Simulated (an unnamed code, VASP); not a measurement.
One calculation of TiTe2, two programs

```xyz
6
Lattice="5.2802 0.0000 0.0000 -2.6401 4.5728 0.0000 0.0000 0.0000 5.9441" Properties=species:S:1:pos:R:3 pbc="T T T"
Ti    0.0000    3.0485    1.4860
Ti    2.6401    1.5243    4.4581
Te    0.0000    0.0000    0.0000
Te    0.0000    0.0000    2.9720
Te    0.0000    3.0485    4.4581
Te    2.6401    1.5243    1.4860
```

Alike in both runs: task relaxation of cell and atoms; functional PBE; k mesh 6 × 6 × 4; occupations gaussian, width 0.1 eV; no spin polarisation.

|  | VASP | unnamed code |
| --- | --- | --- |
| version | VASP 6.6.1 | unnamed code |
| potentials or method | VASP PAW PBE potentials, release 64 (Ti_sv, Te) | scalar-relativistic, plane waves, PAW |
| plane-wave cutoff (eV) | 600 | 420 |
| valence electrons in the cell | 48 | 88 |

```tsv
	VASP	unnamed code	unnamed code less VASP
gap on the k mesh at the Fermi level, each at its own relaxed structure (eV)	none	none	-
relaxed volume (Å³/atom)	24.07	24.07	+0.003
relaxed length of the cell vector where the two differ most in proportion (Å)	5.912	5.914	+0.0021
```

A gap of «none» marks a metal or a gap that the smearing closes. VASP's potentials hold 48 valence electrons a cell and the unnamed code's 88, so a difference there can come from the potentials and not from the codes.

Spin-orbit coupling is off throughout.

How long it took:

|  | VASP | unnamed code |
| --- | --- | --- |
| wall time | not given | 24 s |
| run on | 1 core | 1 thread |
| processor | Intel Xeon 8259CL | Intel Xeon 6975P-C (Granite Rapids) |
| launch command | `mpirun -np 1 vasp_std > vasp.out` | `dft run input.yaml --threads 1 --pin off --max-ram 2560MiB --backend cpu --events-out ev --progress --plain --runs-dir out` |

Each time is that of a single run on a host shared with other jobs, which can slow it. The unnamed code's time covers its whole relaxation, of 4 steps. The unnamed code was a development build.
